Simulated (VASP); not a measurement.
# BeSe (F-43m) in VASP: a series of runs

The runs below take BeSe through G0W0 quasiparticle levels, with LDA, PBEsol.

Program: VASP 6.6.1. These are calculated values, not measurements. Logs are shortened: lines on timing, memory, paths and dates and some standing lists are left out, and cuts for length are marked.

**1. The cell of the first run**

The structure is cubic, space group F-43m (No. 216). Conventional cell: a = 5.162 Å, b = 5.162 Å, c = 5.162 Å, α = 90.00°, β = 90.00°, γ = 90.00°. Be (site symmetry -43m) has 4 Se at 2.24 Å within 3.0 Å. Within 3.0 Å of Se (site symmetry -43m) lie 4 Be at 2.24 Å.

**2. G0W0 quasiparticle levels, LDA**

POSCAR reads:

```
BeSe
1.0
    0.0000000000      2.5810353763      2.5810353763
    2.5810353763      0.0000000000      2.5810353763
    2.5810353763      2.5810353763      0.0000000000
Be Se
1 1
Direct
    0.0000000000      0.0000000000      0.0000000000
    0.2500000000      0.2500000000      0.2500000000
```

INCAR.step1 reads:

```
  ALGO = Normal
  EDIFF = 1E-8
  ENCUT = 500
  GGA = CA
  ISMEAR = 0
  LASPH = True
  LCHARG = False
  LREAL = False
  LWAVE = True
  NELM = 60
  PREC = Accurate
  SIGMA = 0.01
```

INCAR.step2 reads:

```
  ALGO = Exact
  EDIFF = 1E-8
  ENCUT = 500
  GGA = CA
  ISMEAR = 0
  ISTART = 1
  LASPH = True
  LCHARG = False
  LOPTICS = True
  LREAL = False
  LWAVE = True
  NBANDS = 94
  NELM = 1
  PREC = Accurate
  SIGMA = 0.01
```

INCAR.step3 reads:

```
  ALGO = EVGW0
  EDIFF = 1E-8
  ENCUT = 500
  ENCUTGW = 60.0
  GGA = CA
  ISMEAR = 0
  ISTART = 1
  LASPH = True
  LCHARG = False
  LREAL = False
  LWAVE = False
  NBANDS = 94
  NBANDSGW = 12
  NELMGW = 1
  NOMEGA = 48
  PREC = Accurate
  PRECFOCK = Fast
  SIGMA = 0.01
```

KPOINTS reads:

```
k-points
0
Gamma
  4 4 4
```

Potentials or basis: VASP PAW LDA potentials, release 64 (Be_GW, Se_GW).

Launch:

```console
$ cat potpaw_LDA.64/Be_GW/POTCAR potpaw_LDA.64/Se_GW/POTCAR > POTCAR
$ cp INCAR.step1 INCAR
$ mpirun -np 1 vasp_std > vasp.out
$ cp INCAR.step2 INCAR
$ mpirun -np 1 vasp_std > vasp.out
$ cp INCAR.step3 INCAR
$ mpirun -np 1 vasp_std > vasp.out
```

OUTCAR:

```text
EDIFF = 1E-8
   ENCUT = 500
   ENCUTGW = 60.0
   GGA = CA
   ISMEAR = 0
   ISTART = 1
   LASPH = True
   LREAL = False
   NELMGW = 1
   PREC = Accurate
   PRECFOCK = Fast

 ion  position               nearest neighbor table
   1  0.000  0.000  0.000-   2 2.24   2 2.24   2 2.24   2 2.24
   2  0.250  0.250  0.250-   1 2.24   1 2.24   1 2.24   1 2.24

  LATTYP: Found a face centered cubic cell.
 ALAT       =     5.1620707526

  Lattice vectors:

 A1 = (   0.0000000000,   2.5810353763,   2.5810353763)
 A2 = (   2.5810353763,   0.0000000000,   2.5810353763)
 A3 = (   2.5810353763,   2.5810353763,   0.0000000000)

Analysis of symmetry for initial positions (statically):
=====================================================================
 Subroutine PRICEL returns:
 Original cell was already a primitive cell.

 Routine SETGRP: Setting up the symmetry group for a
 face centered cubic supercell.

 Subroutine GETGRP returns: Found 24 space group operations
 (whereof 24 operations were pure point group operations)
 out of a pool of 48 trial point group operations.

The static configuration has the point symmetry T_d .

Analysis of symmetry for dynamics (positions and initial velocities):
=====================================================================
 Subroutine PRICEL returns:
 Original cell was already a primitive cell.

 Routine SETGRP: Setting up the symmetry group for a
 face centered cubic supercell.

 Subroutine GETGRP returns: Found 24 space group operations
 (whereof 24 operations were pure point group operations)
 out of a pool of 48 trial point group operations.

The dynamic configuration has the point symmetry T_d .

 Subroutine INISYM returns: Found 24 space group operations
 (whereof 24 operations are pure point group operations),
 and found     1 'primitive' translations

----------------------------------------------------------------------------------------

                                     Primitive cell

  volume of cell :      34.3884

  direct lattice vectors                    reciprocal lattice vectors
     0.000000000  2.581035376  2.581035376    -0.193720708  0.193720708  0.193720708
     2.581035376  0.000000000  2.581035376     0.193720708 -0.193720708  0.193720708
     2.581035376  2.581035376  0.000000000     0.193720708  0.193720708 -0.193720708

  length of vectors
     3.650135234  3.650135234  3.650135234     0.335534108  0.335534108  0.335534108

  position of ions in fractional coordinates (direct lattice)
     0.000000000  0.000000000  0.000000000
     0.250000000  0.250000000  0.250000000

  ion indices of the primitive-cell ions
   primitive index   ion index
                 1           1
                 2           2

----------------------------------------------------------------------------------------

 KPOINTS: k-points

Automatic generation of k-mesh.
 Grid dimensions read from file:
 generate k-points for:    4    4    4

 Generating k-lattice:

  Cartesian coordinates                     Fractional coordinates (reciprocal lattice)
    -0.048430177  0.048430177  0.048430177     0.250000000  0.000000000  0.000000000
     0.048430177 -0.048430177  0.048430177     0.000000000  0.250000000  0.000000000
     0.048430177  0.048430177 -0.048430177     0.000000000  0.000000000  0.250000000

  Length of vectors
     0.083883527  0.083883527  0.083883527

  Shift w.r.t. Gamma in fractional coordinates (k-lattice)
     0.000000000  0.000000000  0.000000000

 Subroutine IBZKPT returns following result:
 ===========================================

 Found      8 irreducible k-points:

 Following reciprocal coordinates:
            Coordinates               Weight
  0.000000  0.000000  0.000000      1.000000
  0.250000  0.000000  0.000000      8.000000
  0.500000  0.000000  0.000000      4.000000
  0.250000  0.250000  0.000000      6.000000
  0.500000  0.250000  0.000000     24.000000
 -0.250000  0.250000  0.000000     12.000000
  0.500000  0.500000  0.000000      3.000000
 -0.250000  0.500000  0.250000      6.000000
   k-points           NKPTS =      8   k-points in BZ     NKDIM =     64   number of bands    NBANDS=     94
   number of dos      NEDOS =    301   number of ions     NIONS =      2
   total plane-waves  NPLWV =  21952
   dimension x,y,z NGX =    28 NGY =   28 NGZ =   28
   dimension x,y,z NGXF=    56 NGYF=   56 NGZF=   56
   ions per type =               1   1
   NGX,Y,Z   is equivalent  to a cutoff of  12.75, 12.75, 12.75 a.u.
   NGXF,Y,Z  is equivalent  to a cutoff of  25.51, 25.51, 25.51 a.u.
 SYSTEM =  unknown system
   PREC   = accura    normal or accurate (medium, high low for compatibility)
   ISTART =      1    job   : 0-new  1-cont  2-samecut
   ICHARG =      0    charge: 1-file 2-atom 10-const
   ISPIN  =      1    spin polarized calculation?
   LNONCOLLINEAR =      F non collinear calculations
   LSORBIT =      F    spin-orbit coupling
   LASPH  =      T    aspherical Exc in radial PAW
   ENCUT  =  500.0 eV  36.75 Ry    6.06 a.u.   6.66  6.66  6.66*2*pi/ulx,y,z
   NELM   =     60;   NELMIN=  2; NELMDL=  0     # of ELM steps
   EDIFF  = 0.1E-07   stopping-criterion for ELM
   LREAL  =      F    real-space projection
   EDIFFG = 0.1E-06   stopping-criterion for IOM
   NSW    =      0    number of steps for IOM
   IBRION =     -1    ionic relax: 0-MD 1-quasi-New 2-CG
   NFREE  =      0    steps in history (QN), initial steepest desc. (CG)
   ISIF   =      0    stress and relaxation
   ISYM   =      3    0-nonsym 1-usesym 2-fastsym
   POTIM  = 0.5000    time-step for ionic-motion
   TEBEG  =    0.0;   TEEND  =   0.0 temperature during run
   PSTRESS=    0.0 pullay stress
   NELECT =       8.0000    total number of electrons
   NUPDOWN=      -1.0000    fix difference up-down
   EMIN   =  10.00;   EMAX   =-10.00  energy-range for DOS
   EFERMI =   0.00;   METHOD = LEGACY
   ISMEAR =     0;   SIGMA  =   0.01  broadening in eV -4-tet -1-fermi 0-gaus
   EFERMI_NEDOS =   21; number of points for ismear=-14 and -15
   IALGO  =     38    algorithm
   IMIX   =      4    mixing-type and parameters
     AMIX     =   0.40;   BMIX     =  1.00
     AMIX_MAG =   1.60;   BMIX_MAG =  1.00
  volume/ion in A,a.u.               =      17.19       116.03
  Fermi-wavevector in a.u.,A,eV,Ry     =   1.006856  1.902683 13.793040  1.013760
  Thomas-Fermi vector in A             =   2.139625
   LORBIT       =      0    0 simple, 1 ext, 2 COOP (PROOUT), +10 PAW based schemes
   GGA     = CA    functional components
   LHFCALC =     T    Hartree Fock is set to
   PRECFOCK=fast      Normal, Fast or Accurate (Low or Medium for compatibility)
   ENCUT4O =  -1.0   cutoff for four orbital integrals eV
   NKREDX  =     1    reduce k-point grid by
   NKREDY  =     1    reduce k-point grid by
   NKREDZ  =     1    reduce k-point grid by
   AEXX    =    1.0000 exact exchange contribution
   HFSCREEN=    0.0000 screening length (either q_TF or 0.3 A-1)
   HFSCREENC=   0.0000 screening length for correlation (either q_TF or 0.3 A-1)
   ENCUTFOCK=  -1.0 apply spherical cutoff to Coloumb kernel
   IVDW    =     0    specifies the selected vdW correction
   LEPSILON=     F    determine dielectric tensor
   LRPA    =     F    only Hartree local field effects (RPA)
   LRPAFORCE           =     F    calculate RPA forces
   ENCUTGW             =  60.0    cutoff for response function in eV
   ENCUTGWSOFT         =  48.0    soft cutoff for Coulomb kernel in GW response function in eV
   ENCUTLF             =  -1.0    cutoff for local field effects
   NELMGW              =     1    number of iterations in solving QP/BSE equation
   NELMHF              =     1    number of iterations in the inner HF iteration
   NKREDLFX            =     1    NKREDLFY  =   1   NKREDLFZ  =   1
 non-spin polarized calculation
 Gauss-broadening in eV      SIGMA  =   0.01
  energy-cutoff  :      500.00
  volume of cell :       34.39
 maximum number of plane-waves:       893
 NGX is ok and might be reduce to    28
  NGX = 16; NGY = 16; NGZ = 16
   NGX = 13   NGY = 13   NGZ = 13
 maximum number of plane-waves:        43
 NGX is ok and might be reduce to    10

 QP shifts <psi_nk| G(iteration)W_0 |psi_nk>: iteration 1
 for sc-GW calculations column KS-energies equals QP-energies in previous step
 and V_xc(KS)=  KS-energies - (<T + V_ion + V_H > + <T+V_H+V_ion>^1  + <V_x>^1)

 k-point   1 :       0.0000    0.0000    0.0000
  band No.  KS-energies  QP-energies   sigma(KS)   V_xc(KS)     V^pw_x(r,r')   Z            occupation Imag(sigma)

      1     -10.7980     -11.3432     -13.1197     -12.3792     -20.0313       0.7363       2.0000       1.4006
      2       2.9527       2.6104     -13.1295     -12.6988     -15.0115       0.7947       2.0000       0.0790
      3       2.9527       2.6104     -13.1295     -12.6988     -15.0115       0.7947       2.0000       0.0790
      4       2.9527       2.6104     -13.1295     -12.6988     -15.0115       0.7947       2.0000       0.0790
      5       7.0380       7.9183      -9.1830     -10.2953      -5.0250       0.7914       0.0000      -0.0871
      6       7.8752       8.6723      -9.0565     -10.0717      -4.8274       0.7852       0.0000      -0.0883
      7       7.8752       8.6723      -9.0565     -10.0717      -4.8274       0.7852       0.0000      -0.0883
      8       7.8752       8.6723      -9.0565     -10.0717      -4.8274       0.7852       0.0000      -0.0883
      9      14.7143      15.0218      -8.2664      -8.6763      -2.3860       0.7503       0.0000      -0.3443
     10      15.4612      16.0847      -9.3370     -10.1441      -4.2156       0.7724       0.0000      -0.2617
     11      15.4612      16.0847      -9.3370     -10.1441      -4.2156       0.7724       0.0000      -0.2617
     12      17.2832      17.6504      -7.9781      -8.4549      -2.1342       0.7701       0.0000      -0.4802

 k-point   2 :       0.2500    0.0000    0.0000
  band No.  KS-energies  QP-energies   sigma(KS)   V_xc(KS)     V^pw_x(r,r')   Z            occupation Imag(sigma)
[... 97 lines left out ...]
      1      -8.9978      -9.1968     -13.5726     -13.2984     -20.0809       0.7253       2.0000       1.0398
      2      -1.3915      -2.1618     -12.2615     -11.2292     -15.3664       0.7462       2.0000       0.1464
      3      -0.8489      -1.4953     -11.9484     -11.0983     -14.6438       0.7604       2.0000       0.1211
      4      -0.3406      -0.9314     -11.8092     -11.0408     -14.2402       0.7689       2.0000       0.1063
      5       8.9456       9.5577      -9.1294      -9.9047      -5.0192       0.7895       0.0000      -0.0973
      6       9.8861      10.7399      -8.8944     -10.0107      -3.8954       0.7649       0.0000      -0.1349
      7      10.1757      10.8322      -8.6285      -9.4701      -4.0234       0.7802       0.0000      -0.1155
      8      10.8907      11.6948      -9.9625     -11.0204      -5.1392       0.7601       0.0000      -0.1477
      9      16.0226      16.8914      -9.9982     -11.1716      -3.9597       0.7404       0.0000      -0.4662
     10      16.3213      17.2277      -9.4800     -10.6879      -3.5289       0.7504       0.0000      -0.4145
     11      18.8268      19.6118      -9.2950     -10.3255      -3.2296       0.7618       0.0000      -0.5784
     12      19.6288      20.2809      -9.1309      -9.9613      -3.0376       0.7853       0.0000      -0.8082
```

Run time: 46 s. Hardware: 1 thread of Intel Xeon Platinum 8488C (Sapphire Rapids), shared host; peak memory 0.3 GiB.

What came out:

```
Band gap on the k mesh, mean-field level : 2.47 eV, indirect (least direct gap 4.09 eV)
Quasiparticle gap                        : 3.33 eV
Least direct quasiparticle gap           : 5.31 eV
```

Caveat: the k points lie up to 0.53 Å⁻¹ apart; bands, screening cutoff and mesh are small and nothing is extrapolated, so the quasiparticle values aren't converged. A k mesh can miss the band edges.

**3. G0W0 quasiparticle levels, PBEsol**

POSCAR is that of step 2.

INCAR.step1 reads:

```
PREC = Accurate
ENCUT = 500
EDIFF = 1E-8
ISMEAR = 0
SIGMA = 0.01
LREAL = F
LASPH = T
NELM = 60
ALGO = Normal
LWAVE = T
LCHARG = F
GGA = PS
```

INCAR.step2 reads:

```
PREC = Accurate
ENCUT = 500
EDIFF = 1E-8
ISMEAR = 0
SIGMA = 0.01
LREAL = F
LASPH = T
NELM = 1
ALGO = Exact
LWAVE = T
LCHARG = F
GGA = PS
NBANDS = 34
LOPTICS = T
ISTART = 1
```

INCAR.step3 reads:

```
PREC = Accurate
ENCUT = 500
EDIFF = 1E-8
ISMEAR = 0
SIGMA = 0.01
LREAL = F
LASPH = T
ALGO = EVGW0
LWAVE = F
LCHARG = F
GGA = PS
NELMGW = 1
NBANDS = 34
ENCUTGW = 60
NOMEGA = 48
PRECFOCK = Fast
ISTART = 1
NBANDSGW = 12
```

KPOINTS reads:

```
regular mesh
0
Gamma
  4 4 4
```

Potentials or basis: VASP PAW PBE potentials, release 64 (Be_GW, Se_GW).

Launch:

```console
$ cat potpaw_PBE.64/Be_GW/POTCAR potpaw_PBE.64/Se_GW/POTCAR > POTCAR
$ cp INCAR.step1 INCAR
$ mpirun -np 1 vasp_std > vasp.out
$ cp INCAR.step2 INCAR
$ mpirun -np 1 vasp_std > vasp.out
$ cp INCAR.step3 INCAR
$ mpirun -np 1 vasp_std > vasp.out
```

OUTCAR:

```text
PREC = Accurate
   ENCUT = 500
   EDIFF = 1E-8
   ISMEAR = 0
   LREAL = F
   LASPH = T
   GGA = PS
   NELMGW = 1
   ENCUTGW = 60
   PRECFOCK = Fast
   ISTART = 1

 ion  position               nearest neighbor table
   1  0.000  0.000  0.000-   2 2.24   2 2.24   2 2.24   2 2.24
   2  0.250  0.250  0.250-   1 2.24   1 2.24   1 2.24   1 2.24

  LATTYP: Found a face centered cubic cell.
 ALAT       =     5.1620707526

  Lattice vectors:

 A1 = (   0.0000000000,   2.5810353763,   2.5810353763)
 A2 = (   2.5810353763,   0.0000000000,   2.5810353763)
 A3 = (   2.5810353763,   2.5810353763,   0.0000000000)

Analysis of symmetry for initial positions (statically):
=====================================================================
 Subroutine PRICEL returns:
 Original cell was already a primitive cell.

 Routine SETGRP: Setting up the symmetry group for a
 face centered cubic supercell.

 Subroutine GETGRP returns: Found 24 space group operations
 (whereof 24 operations were pure point group operations)
 out of a pool of 48 trial point group operations.

The static configuration has the point symmetry T_d .

Analysis of symmetry for dynamics (positions and initial velocities):
=====================================================================
 Subroutine PRICEL returns:
 Original cell was already a primitive cell.

 Routine SETGRP: Setting up the symmetry group for a
 face centered cubic supercell.
[... 104 lines left out ...]
   EFERMI_NEDOS =   21; number of points for ismear=-14 and -15
   IALGO  =     38    algorithm
   IMIX   =      4    mixing-type and parameters
     AMIX     =   0.40;   BMIX     =  1.00
     AMIX_MAG =   1.60;   BMIX_MAG =  1.00
  volume/ion in A,a.u.               =      17.19       116.03
  Fermi-wavevector in a.u.,A,eV,Ry     =   1.006856  1.902683 13.793040  1.013760
  Thomas-Fermi vector in A             =   2.139625
   LORBIT       =      0    0 simple, 1 ext, 2 COOP (PROOUT), +10 PAW based schemes
   GGA     = PS    functional components
   LHFCALC =     T    Hartree Fock is set to
   PRECFOCK=fast      Normal, Fast or Accurate (Low or Medium for compatibility)
   ENCUT4O =  -1.0   cutoff for four orbital integrals eV
   NKREDX  =     1    reduce k-point grid by
   NKREDY  =     1    reduce k-point grid by
   NKREDZ  =     1    reduce k-point grid by
   AEXX    =    1.0000 exact exchange contribution
   HFSCREEN=    0.0000 screening length (either q_TF or 0.3 A-1)
   HFSCREENC=   0.0000 screening length for correlation (either q_TF or 0.3 A-1)
   ENCUTFOCK=  -1.0 apply spherical cutoff to Coloumb kernel
   IVDW    =     0    specifies the selected vdW correction
   LEPSILON=     F    determine dielectric tensor
   LRPA    =     F    only Hartree local field effects (RPA)
   LRPAFORCE           =     F    calculate RPA forces
   ENCUTGW             =  60.0    cutoff for response function in eV
   ENCUTGWSOFT         =  48.0    soft cutoff for Coulomb kernel in GW response function in eV
   ENCUTLF             =  -1.0    cutoff for local field effects
   NELMGW              =     1    number of iterations in solving QP/BSE equation
   NELMHF              =     1    number of iterations in the inner HF iteration
   NKREDLFX            =     1    NKREDLFY  =   1   NKREDLFZ  =   1
 non-spin polarized calculation
 Gauss-broadening in eV      SIGMA  =   0.01
  energy-cutoff  :      500.00
  volume of cell :       34.39
 maximum number of plane-waves:       893
 NGX is ok and might be reduce to    28
  NGX = 16; NGY = 16; NGZ = 16
   NGX = 13   NGY = 13   NGZ = 13
 maximum number of plane-waves:        43
 NGX is ok and might be reduce to    10

 QP shifts <psi_nk| G(iteration)W_0 |psi_nk>: iteration 1
 for sc-GW calculations column KS-energies equals QP-energies in previous step
 and V_xc(KS)=  KS-energies - (<T + V_ion + V_H > + <T+V_H+V_ion>^1  + <V_x>^1)

 k-point   1 :       0.0000    0.0000    0.0000
  band No.  KS-energies  QP-energies   sigma(KS)   V_xc(KS)     V^pw_x(r,r')   Z            occupation Imag(sigma)

      1     -10.8908     -11.4505     -13.0111     -12.2528     -20.0510       0.7381       2.0000       1.4109
      2       2.8736       2.5781     -12.9199     -12.5489     -15.0331       0.7964       2.0000       0.0716
      3       2.8736       2.5781     -12.9199     -12.5489     -15.0331       0.7964       2.0000       0.0716
      4       2.8736       2.5781     -12.9199     -12.5489     -15.0331       0.7964       2.0000       0.0716
      5       6.9962       7.9358      -8.9602     -10.1448      -5.0409       0.7932       0.0000      -0.0916
      6       7.8364       8.6876      -8.7886      -9.8693      -4.8370       0.7876       0.0000      -0.0935
      7       7.8364       8.6876      -8.7886      -9.8693      -4.8370       0.7876       0.0000      -0.0935
      8       7.8364       8.6876      -8.7886      -9.8693      -4.8370       0.7876       0.0000      -0.0935
      9      14.6848      15.1047      -7.9310      -8.4879      -2.3806       0.7539       0.0000      -0.3499
     10      15.3219      16.1802      -8.9596     -10.0680      -4.2346       0.7743       0.0000      -0.2611
     11      15.3219      16.1802      -8.9596     -10.0680      -4.2346       0.7743       0.0000      -0.2611
     12      17.2213      17.7598      -7.6053      -8.3008      -2.1378       0.7743       0.0000      -0.4481
[... 100 lines left out ...]
      1      -9.0698      -9.2809     -13.4544     -13.1635     -20.1052       0.7260       2.0000       1.0483
      2      -1.5136      -2.2494     -12.0988     -11.1140     -15.3812       0.7472       2.0000       0.1436
      3      -0.9350      -1.5737     -11.7941     -10.9555     -14.6609       0.7616       2.0000       0.1178
      4      -0.4260      -1.0069     -11.6488     -10.8949     -14.2569       0.7706       2.0000       0.1027
      5       8.8663       9.5668      -8.8693      -9.7536      -5.0289       0.7922       0.0000      -0.1020
      6       9.8740      10.7793      -8.6050      -9.7832      -3.9059       0.7684       0.0000      -0.1393
      7      10.1393      10.8688      -8.3507      -9.2823      -4.0443       0.7831       0.0000      -0.1184
      8      10.8075      11.7519      -9.6437     -10.8796      -5.1529       0.7642       0.0000      -0.1518
      9      16.0414      17.0208      -9.5970     -10.9156      -3.9525       0.7428       0.0000      -0.4831
     10      16.3587      17.3754      -9.1023     -10.4529      -3.5711       0.7528       0.0000      -0.4281
     11      18.8131      19.7932      -8.8833     -10.1610      -3.2594       0.7671       0.0000      -0.5923
     12      19.5741      20.4465      -8.7107      -9.8145      -3.0513       0.7904       0.0000      -0.8230
```

Run time: 65 s. Hardware: 1 thread of Intel Xeon 8259CL, shared host; peak memory 0.3 GiB.

What came out:

* Band gap on the k mesh, mean-field level: 2.48 eV, indirect (least direct gap 4.12 eV)
* Quasiparticle gap: 3.34 eV
* Least direct quasiparticle gap: 5.36 eV

Caveat: the k points lie up to 0.53 Å⁻¹ apart; bands, screening cutoff and mesh are small and nothing is extrapolated, so the quasiparticle values aren't converged.
